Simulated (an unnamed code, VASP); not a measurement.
Two plane-wave programs on BiTe

Contents of POSCAR:

```
BiTe
1.0
    0.0000000000      3.2920779241      3.2920779241
    3.2920779241      0.0000000000      3.2920779241
    3.2920779241      3.2920779241      0.0000000000
Bi Te
1 1
Direct
    0.0000000000      0.0000000000      0.0000000000
    0.7500000000      0.7500000000      0.7500000000
```

Contents of INCAR.step1:

```
SYSTEM = BiTe
ALGO = Normal
EDIFF = 1E-4
ENCUT = 520
GGA = PE
ISMEAR = 0
LASPH = .TRUE.
LCHARG = .FALSE.
LREAL = .FALSE.
LWAVE = .TRUE.
NBANDS = 18
NELM = 60
PREC = Accurate
SIGMA = 0.1
```

File INCAR.step2:

```
SYSTEM = BiTe
ALGO = Normal
EDIFF = 1E-6
ENCUT = 520
ISIF = 2
ISMEAR = 0
ISTART = 1
LASPH = .TRUE.
LCHARG = .TRUE.
LELF = .TRUE.
LMIXTAU = .TRUE.
LREAL = .FALSE.
LVHAR = .TRUE.
LWAVE = .FALSE.
METAGGA = R2SCAN
NBANDS = 18
NELM = 60
PREC = Accurate
SIGMA = 0.1
```

KPOINTS

```
k-points
0
G
  6 6 6
  0 0 0
```

Input for the unnamed code:

```yaml
crystal:
  lattice:
    - [0.0, 3.2920779241, 3.2920779241]
    - [3.2920779241, 0.0, 3.2920779241]
    - [3.2920779241, 3.2920779241, 0.0]
  atoms:
    - { symbol: Bi, position: [0.0, 0.0, 0.0] }
    - { symbol: Te, position: [0.75, 0.75, 0.75] }
basis:
  ecutwfc: 500
kpoints:
  mp_grid: { grid: [6, 6, 6] }
hamiltonian:
  xc: r2scan
scf:
  occupations: { method: gaussian, width: 0.1 }
  lower_state_search: "off"
output:
  forces: true
  stress: true
  eigenvalues: true
```

Alike in both runs: task single point; functional r2SCAN; k mesh 6 × 6 × 6; occupations gaussian, width 0.1 eV; no spin polarisation.

```csv
,VASP,unnamed code
version,VASP 6.6.1,unnamed code
potentials or method,"VASP PAW PBE potentials, release 64 (Bi_d, Te)","scalar-relativistic, plane waves, PAW"
plane-wave cutoff (eV),520,500
valence electrons in the cell,21,31
```

|  | VASP | unnamed code | unnamed code less VASP |
| --- | --- | --- | --- |
| gap on the k mesh at the Fermi level (eV) | none | none | - |
| pressure (GPa) | 14.8 | 14.8 | -0.02 |

VASP's potentials were made for PBE, not for r2SCAN. A gap of «none» marks a metal or a gap that the smearing closes. VASP's potentials hold 21 valence electrons a cell and the unnamed code's 31, so a difference there can come from the potentials and not from the codes.

Neither program's run includes spin-orbit coupling.

Run times:

- unnamed code: 6.6 s of wall time on 1 thread of an Arm Neoverse V2, started by `dft run input.yaml --threads 1 --pin off --max-ram 3072MiB --backend cpu --events-out ev --progress --plain --runs-dir out`.

Each run was timed once on a host shared with other jobs, which can slow it. A run may also have computed things that aren't shown. The unnamed code was a development build. These times show the scale of the cost.
